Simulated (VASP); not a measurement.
Runs of VASP 6.6.1 on TiTe. It takes space group Fm-3m (No. 225, cubic). Conventional cell: a = 6.100 Å, b = 6.100 Å, c = 6.100 Å, α = 90.00°, β = 90.00°, γ = 90.00°. Within 4.0 Å of Ti (site symmetry m-3m) lie 6 Te at 3.05 Å. Te (site symmetry m-3m) has 6 Ti at 3.05 Å within 4.0 Å. 

```csv
spin,fixed moment (μB),constraint on the moments (I_CONSTRAINED_M),penalty LAMBDA,gap on the mesh (eV),pressure (GPa),moment (μB)
"non-collinear, twin_end start, moments held on the sites",-,2,10,none,-,1.88
off,-,-,-,none,-14.4,-
"collinear, zero start",0.0,-,-,-,-14.4,0.00
collinear,2.2,-,-,-,(a),2.20
collinear,-,-,-,none,-11.0,1.90
```

Alike in all rows: task single point; level LDA+U; potentials or basis VASP PAW LDA potentials, release 64 (Ti_sv, Te); Ti d U = 1.0 eV; cell as given; k mesh 5 × 5 × 5; cutoff (eV) 500; smearing gaussian 0.05 eV.

**Question.** Estimate the missing entries.

**Answer.** (a) -9.9.

Caveats: spin-orbit coupling is left out, which moves the levels of the heavy elements; the U is typed as a test and isn't derived for this compound; the cell stands under tension (at least some runs); moments held by a penalty (at least some runs); U without spin polarisation on a metal has little footing (at least some runs); the total moment is fixed, so each spin has its own Fermi level (at least some runs); the total moment is fixed, so each spin has its own Fermi level and the state may be an excited one (at least some runs).

A k mesh can miss the band edges, and the runs leave out spin-orbit coupling on Te.

A gap of «none» marks levels without a gap at the run's occupations.

Time and hardware: 5 timed runs behind this (LDA+U single point; inputs of 2 atoms) took 6.6 s to 19 min of wall time each (median 14 s), on one MPI rank of Intel Xeon 8481C or Intel Xeon Platinum 8488C (Sapphire Rapids). Launch command of the longest: `mpirun -np 1 vasp_ncl > vasp.out`. The hosts were shared with other jobs.
